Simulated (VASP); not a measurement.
Crystal: LiH.

```
CELL_PARAMETERS angstrom
-0.05979 2.00299 2.00299
2.00299 -0.05979 2.00299
1.94321 1.94321 0.00000
ATOMIC_POSITIONS crystal
Li 0.00000 0.00000 0.00000
H 0.50000 0.50000 0.50000
```

This cell differs from its parent crystal: shear xy strain -6.0%.

Base run:

* Program: VASP 6.6.1
* Functional: r2SCAN
* Potentials or basis: VASP PAW PBE potentials, release 64 (Li_sv, H)
* Cutoff: 830 eV
* k mesh: 10 × 10 × 10
* Occupations: gaussian, width 0.01 eV
* Spin: no spin polarisation

Its results: band gap on the k mesh 3.55 eV (least direct gap 3.57 eV); pressure -0.1 GPa.

**Question.** The run is repeated on the same cell with these changes: functional from r2SCAN to HSE06; cutoff from 830 eV to 650 eV; k mesh from 10 × 10 × 10 to 8 × 8 × 8. What comes out?

**Answer.** Band gap on the k mesh 3.94 eV (least direct gap 3.96 eV); pressure -0.8 GPa.

Several settings changed at once.

Caveats: the PAW data sets were made with another functional, which shifts forces and pressure a little.

A k mesh can miss the band edges.

Wall time of the runs with 2 atoms in the input: r2SCAN single point, 4.9 min; HSE06 single point, 38 min. They ran on one MPI rank of Intel Xeon 8259CL. Launch command: `mpirun -np 1 vasp_std > vasp.out`. Each time covers all that its run computed. The hosts were shared, so the times are rough.
